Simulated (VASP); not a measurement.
# SnO (I-4m2) in VASP: single point with PBE

Aim: the single point of SnO with PBE.

Everything below comes from runs of VASP 6.6.1. Logs are shortened: lines on timing, memory, paths and dates and some standing lists are left out, and cuts for length are marked.

**1. The cell of the first run**

It takes space group I-4m2 (No. 119, tetragonal). Conventional cell: a = 3.830 Å, b = 3.830 Å, c = 5.658 Å, α = 90.00°, β = 90.00°, γ = 90.00°. Sn (site symmetry -4m2) has 4 O at 2.38 Å within 3.1 Å. O (site symmetry -4m2) has 4 Sn at 2.38 Å within 3.1 Å.

**2. Single point, PBE (uniaxial z strain +4.5%)**

Input file INCAR:

```
  ALGO = Normal
  EDIFF = 1E-6
  ENCUT = 600
  GGA = PE
  GGA_COMPAT = F
  ISIF = 2
  ISMEAR = -1
  LASPH = T
  LCHARG = F
  LREAL = F
  LWAVE = F
  NBANDS = 17
  NELM = 120
  PREC = Accurate
  SIGMA = 0.02
```

Input file KPOINTS:

```
k-points
0
Gamma
  8 8 8
```

Input file POSCAR:

```
SnO
1.0
    0.0000000000      2.7082147176      2.8290010940
    2.7082147176      0.0000000000      2.8290010940
    2.7082147176      2.7082147176      0.0000000000
Sn O
1 1
Direct
    0.0000000000      0.0000000000      0.0000000000
    0.2500000000      0.2500000000      0.2500000000
```

Potentials or basis: VASP PAW PBE potentials, release 64 (Sn_d, O).

The run is started by

```
> cat potpaw_PBE.64/Sn_d/POTCAR potpaw_PBE.64/O/POTCAR > POTCAR
> mpirun -np 1 vasp_std > vasp.out
```

OUTCAR:

```text
EDIFF = 1E-6
   ENCUT = 600
   GGA = PE
   ISIF = 2
   ISMEAR = -1
   LASPH = T
   LREAL = F
   NELM = 120
   PREC = Accurate

 ion  position               nearest neighbor table
   1  0.000  0.000  0.000-   2 2.38   2 2.38   2 2.38   2 2.38
   2  0.250  0.250  0.250-   1 2.38   1 2.38   1 2.38   1 2.38

  LATTYP: Found a body centered tetragonal cell.
 ALAT       =     3.8299939834
 C/A-ratio  =     1.4772874873

  Lattice vectors:

 A1 = (  -2.7082147176,   0.0000000000,   2.8290010940)
 A2 = (   2.7082147176,   0.0000000000,   2.8290010940)
 A3 = (   0.0000000000,   2.7082147176,  -2.8290010940)

Analysis of symmetry for initial positions (statically):
=====================================================================
 Subroutine PRICEL returns:
 Original cell was already a primitive cell.

 Routine SETGRP: Setting up the symmetry group for a
 body centered tetragonal supercell.

 Subroutine GETGRP returns: Found  8 space group operations
 (whereof  8 operations were pure point group operations)
 out of a pool of 16 trial point group operations.

The static configuration has the point symmetry D_2d.

Analysis of symmetry for dynamics (positions and initial velocities):
=====================================================================
 Subroutine PRICEL returns:
 Original cell was already a primitive cell.

 Routine SETGRP: Setting up the symmetry group for a
 body centered tetragonal supercell.

 Subroutine GETGRP returns: Found  8 space group operations
 (whereof  8 operations were pure point group operations)
 out of a pool of 16 trial point group operations.

The dynamic configuration has the point symmetry D_2d.

 Subroutine INISYM returns: Found  8 space group operations
 (whereof  8 operations are pure point group operations),
 and found     1 'primitive' translations

----------------------------------------------------------------------------------------

                                     Primitive cell

  volume of cell :      41.4982

  direct lattice vectors                    reciprocal lattice vectors
     0.000000000  2.708214718  2.829001094    -0.184623470  0.184623470  0.176740829
     2.708214718  0.000000000  2.829001094     0.184623470 -0.184623470  0.176740829
     2.708214718  2.708214718  0.000000000     0.184623470  0.184623470 -0.176740829

  length of vectors
     3.916334274  3.916334274  3.829993983     0.315291885  0.315291885  0.315291885

  position of ions in fractional coordinates (direct lattice)
     0.000000000  0.000000000  0.000000000
     0.250000000  0.250000000  0.250000000

  ion indices of the primitive-cell ions
   primitive index   ion index
                 1           1
                 2           2

----------------------------------------------------------------------------------------

 KPOINTS: k-points

Automatic generation of k-mesh.
 Grid dimensions read from file:
 generate k-points for:    8    8    8

 Generating k-lattice:

  Cartesian coordinates                     Fractional coordinates (reciprocal lattice)
    -0.023077934  0.023077934  0.022092604     0.125000000  0.000000000  0.000000000
     0.023077934 -0.023077934  0.022092604     0.000000000  0.125000000  0.000000000
     0.023077934  0.023077934 -0.022092604     0.000000000  0.000000000  0.125000000

  Length of vectors
     0.039411486  0.039411486  0.039411486

  Shift w.r.t. Gamma in fractional coordinates (k-lattice)
     0.000000000  0.000000000  0.000000000

 Subroutine IBZKPT returns following result:
 ===========================================

 Found     59 irreducible k-points:

 Following reciprocal coordinates:
            Coordinates               Weight
  0.000000  0.000000  0.000000      1.000000
  0.125000  0.000000  0.000000      8.000000
  0.250000  0.000000  0.000000      8.000000
  0.375000  0.000000  0.000000      8.000000
  0.500000  0.000000  0.000000      4.000000
  0.125000  0.125000  0.000000      2.000000
[... 16 lines left out ...]
  0.250000  0.000000  0.125000     16.000000
  0.375000 -0.000000  0.125000     16.000000
 [... further k-points ...]
   k-points           NKPTS =     59   k-points in BZ     NKDIM =     59   number of bands    NBANDS=     17
   number of dos      NEDOS =    301   number of ions     NIONS =      2
   total plane-waves  NPLWV =  32768
   dimension x,y,z NGX =    32 NGY =   32 NGZ =   32
   dimension x,y,z NGXF=    64 NGYF=   64 NGZF=   64
   ions per type =               1   1
   NGX,Y,Z   is equivalent  to a cutoff of  13.58, 13.58, 13.89 a.u.
   NGXF,Y,Z  is equivalent  to a cutoff of  27.17, 27.17, 27.78 a.u.
 SYSTEM =  unknown system
   PREC   = accura    normal or accurate (medium, high low for compatibility)
   ISTART =      0    job   : 0-new  1-cont  2-samecut
   ICHARG =      2    charge: 1-file 2-atom 10-const
   ISPIN  =      1    spin polarized calculation?
   LNONCOLLINEAR =      F non collinear calculations
   LSORBIT =      F    spin-orbit coupling
   LASPH  =      T    aspherical Exc in radial PAW
   ENCUT  =  600.0 eV  44.10 Ry    6.64 a.u.   7.82  7.82  7.65*2*pi/ulx,y,z
   NELM   =    120;   NELMIN=  2; NELMDL= -5     # of ELM steps
   EDIFF  = 0.1E-05   stopping-criterion for ELM
   LREAL  =      F    real-space projection
   EDIFFG = 0.1E-04   stopping-criterion for IOM
   NSW    =      0    number of steps for IOM
   IBRION =     -1    ionic relax: 0-MD 1-quasi-New 2-CG
   NFREE  =      0    steps in history (QN), initial steepest desc. (CG)
   ISIF   =      2    stress and relaxation
   ISYM   =      2    0-nonsym 1-usesym 2-fastsym
   POTIM  = 0.5000    time-step for ionic-motion
   TEBEG  =    0.0;   TEEND  =   0.0 temperature during run
   PSTRESS=    0.0 pullay stress
   NELECT =      20.0000    total number of electrons
   NUPDOWN=      -1.0000    fix difference up-down
   EMIN   =  10.00;   EMAX   =-10.00  energy-range for DOS
   EFERMI =   0.00;   METHOD = LEGACY
   ISMEAR =    -1;   SIGMA  =   0.02  broadening in eV -4-tet -1-fermi 0-gaus
   EFERMI_NEDOS =   21; number of points for ismear=-14 and -15
   IALGO  =     38    algorithm
   IMIX   =      4    mixing-type and parameters
     AMIX     =   0.40;   BMIX     =  1.00
     AMIX_MAG =   1.60;   BMIX_MAG =  1.00
  volume/ion in A,a.u.               =      20.75       140.02
  Fermi-wavevector in a.u.,A,eV,Ry     =   1.283537  2.425533 22.415153  1.647467
  Thomas-Fermi vector in A             =   2.415784
   LORBIT       =      0    0 simple, 1 ext, 2 COOP (PROOUT), +10 PAW based schemes
   GGA     = PE    functional components
   LHFCALC =     F    Hartree Fock is set to
   AEXX    =    0.0000 exact exchange contribution
   IVDW    =     0    specifies the selected vdW correction
   LEPSILON=     F    determine dielectric tensor
   LRPA    =     F    only Hartree local field effects (RPA)
 non-spin polarized calculation
  energy-cutoff  :      600.00
  volume of cell :       41.50
 maximum number of plane-waves:      1412
   NGX = 15   NGY = 15   NGZ = 15

 number of electron      19.9999998 magnetization

 Free energy of the ion-electron system (eV)
  ---------------------------------------------------
  ext. energy  EPLUGINS =         0.00000000
  ---------------------------------------------------
  free energy    TOTEN  =       -10.45805457 eV

  energy without entropy =      -10.45762111  energy(sigma->0) =      -10.45783784

 E-fermi :   5.6053     XC(G=0):  -9.4344

 val. band max:        5.5766208482   @ k =  -0.3750   0.5000   0.1250
 cond. band min:       5.6053691659   @ k =  -0.2500   0.5000   0.2500
 fundamental gap:      0.0287483177
 Fermi energy:         5.6053040013

 k-point     1 :       0.0000    0.0000    0.0000
  band No.  band energies     occupation
      1     -16.0903      2.00000
      2     -16.0738      2.00000
      3     -16.0738      2.00000
      4     -16.0441      2.00000
      5     -16.0435      2.00000
      6     -12.9721      2.00000
[... 9 lines left out ...]
     16      17.2557      0.00000
     17      17.2557      0.00000

 k-point     2 :       0.1250    0.0000    0.0000
  band No.  band energies     occupation
      1     -16.0965      2.00000
      2     -16.0779      2.00000
      3     -16.0702      2.00000
      4     -16.0443      2.00000
      5     -16.0426      2.00000
      6     -12.8990      2.00000
[... 9 lines left out ...]
     16      16.6789      0.00000
     17      16.6945      0.00000

 k-point     3 :       0.2500    0.0000    0.0000
  band No.  band energies     occupation
      1     -16.1277      2.00000
      2     -16.0742      2.00000
      3     -16.0654      2.00000
      4     -16.0409      2.00000
      5     -16.0371      2.00000
      6     -12.7161      2.00000
[... 9 lines left out ...]
     16      16.2508      0.00000
     17      17.8662      0.00000

 k-point     4 :       0.3750    0.0000    0.0000
  band No.  band energies     occupation
      1     -16.1601      2.00000
      2     -16.0729      2.00000
      3     -16.0658      2.00000
      4     -16.0323      2.00000
      5     -16.0269      2.00000
      6     -12.5231      2.00000
[... 9 lines left out ...]
     16      16.3804      0.00000
     17      18.1531      0.00000
[... 343 lines left out ...]
      1     -16.0981      2.00000
      2     -16.0808      2.00000
      3     -16.0668      2.00000
      4     -16.0475      2.00000
      5     -16.0404      2.00000
      6     -12.8727      2.00000
[... 9 lines left out ...]
     16      17.2644      0.00000
     17      17.9933      0.00000

 k-point    23 :       0.2500    0.0000    0.1250
  band No.  band energies     occupation
      1     -16.1277      2.00000
      2     -16.0712      2.00000
      3     -16.0614      2.00000
      4     -16.0488      2.00000
      5     -16.0354      2.00000
      6     -12.7256      2.00000
[... 9 lines left out ...]
     16      17.4011      0.00000
     17      18.2020      0.00000

 k-point    24 :       0.3750   -0.0000    0.1250
  band No.  band energies     occupation
      1     -16.1588      2.00000
      2     -16.0677      2.00000
      3     -16.0621      2.00000
      4     -16.0418      2.00000
      5     -16.0267      2.00000
      6     -12.5355      2.00000
[... 9 lines left out ...]
     16      17.2108      0.00000
     17      18.6833      0.00000

 [... further k-points ...]

------------------------ aborting loop because EDIFF is reached ----------------------------------------

  FORCE on cell =-STRESS in cart. coord.  units (eV):
  Direction    XX          YY          ZZ          XY          YZ          ZX
  --------------------------------------------------------------------------------------
  -------------------------------------------------------------------------------------
  Total       -0.1003931     -0.1003931     -0.1701813      0.0000000      0.0000000     -0.0000000
  in kB       -3.8760136     -3.8760136     -6.5704194      0.0000000      0.0000000     -0.0000000
  external PRESSURE =      -4.7741488 kB  Pullay stress =       0.0000000 kB

 VOLUME and BASIS-vectors are now :
 -----------------------------------------------------------------------------
  energy-cutoff  :      600.00
  volume of cell :       41.50
      direct lattice vectors                 reciprocal lattice vectors
     0.000000000  2.708214718  2.829001094    -0.184623470  0.184623470  0.176740829
     2.708214718  0.000000000  2.829001094     0.184623470 -0.184623470  0.176740829
     2.708214718  2.708214718  0.000000000     0.184623470  0.184623470 -0.176740829

 POSITION                                       TOTAL-FORCE (eV/Angst)
 -----------------------------------------------------------------------------------
      0.00000      0.00000      0.00000        -0.000000     -0.000000      0.000000
      1.35411      1.35411      1.41450         0.000000      0.000000     -0.000000
 -----------------------------------------------------------------------------------
    total drift:                               -0.000000     -0.000000      0.000000

  FREE ENERGIE OF THE ION-ELECTRON SYSTEM (eV)
  ---------------------------------------------------
  free  energy   TOTEN  =       -10.4580545742 eV

  energy  without entropy=      -10.4576211148  energy(sigma->0) =      -10.45783784
```

It used 32 s of CPU time on 1 thread of Intel(R) Xeon(R) Processor (Emerald Rapids) (shared host).

What came out:

```
Free energy            : -10.4581 eV
Pressure               : -0.5 GPa
Band gap on the k mesh : zero (bands 10 and 11 overlap by 0.26 eV)
```

Levels at points of the mesh, in eV from the Fermi level:
```csv
k point,band 6,band 7,band 8,band 9,band 10,band 11,band 12,band 13,band 14,band 15
"(0.00, 0.00, 0.00)",-18.58,-6.25,-3.49,-3.36,-3.36,4.33,4.33,4.45,8.77,10.88
"(0.50, 0.00, 0.00)",-18.05,-7.71,-3.89,-3.73,-2.36,1.70,4.37,4.68,8.45,10.80
"(0.50, 0.50, 0.00)",-17.92,-7.75,-4.41,-4.41,-0.47,-0.09,5.20,5.20,5.49,10.06
"(0.50, 0.00, 0.50)",-17.88,-7.46,-4.60,-4.56,-0.51,-0.26,4.78,5.28,5.50,9.92
```

Caveat: the cell differs from its parent crystal (uniaxial z strain +4.5%); the structure was generated, so it needn't be the stable form of SnO; semilocal functionals underestimate gaps, and a narrow one can read as zero; spin-orbit coupling is left out, which moves the levels of the heavy elements.

The gap in the log of VASP goes by the Fermi energy; the results here count the filled bands.